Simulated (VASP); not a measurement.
NbCu2, 3 atoms in the cell. Symmetry: Fm-3m, No. 225, cubic system. The conventional cell has a = 5.173 Å, b = 5.173 Å, c = 5.173 Å, α = 90.00°, β = 90.00°, γ = 90.00°. Within 3.0 Å of Nb (site symmetry m-3m) lie 8 Cu at 2.24 Å. Cu (site symmetry -43m) has 4 Nb at 2.24 Å and 6 Cu at 2.59 Å within 3.0 Å. The cell was generated, and may not be a known phase.

| Item | Value |
| --- | --- |
| Program | VASP 6.6.1 |
| Task | single point |
| Functional | PBE |
| Potentials or basis | VASP PAW PBE potentials, release 64 (Nb_sv, Cu) |
| Cutoff | 600 eV |
| k mesh | 6 × 6 × 6 |
| Occupations | gaussian, width 0.1 eV |
| Spin | no spin polarisation |
| Dipole correction | no |
| Further INCAR settings | ALGO = Normal; EDIFF = 1e-06; NBANDS = 24 |

Potentials or basis: VASP PAW PBE potentials, release 64 (Nb_sv, Cu).

The run is started by

```console
$ cat potpaw_PBE.64/Nb_sv/POTCAR potpaw_PBE.64/Cu/POTCAR > POTCAR
$ mpirun -np 1 vasp_std > vasp.out
```

Hardware: 1 thread of Intel Xeon 8481C (shared host).

How long does it take, and how much memory?

Wall time 26 s on 1 thread of Intel Xeon 8481C, with other jobs on the host, peak memory 0.17 GiB. Counts: scf iterations 15, k points 16.
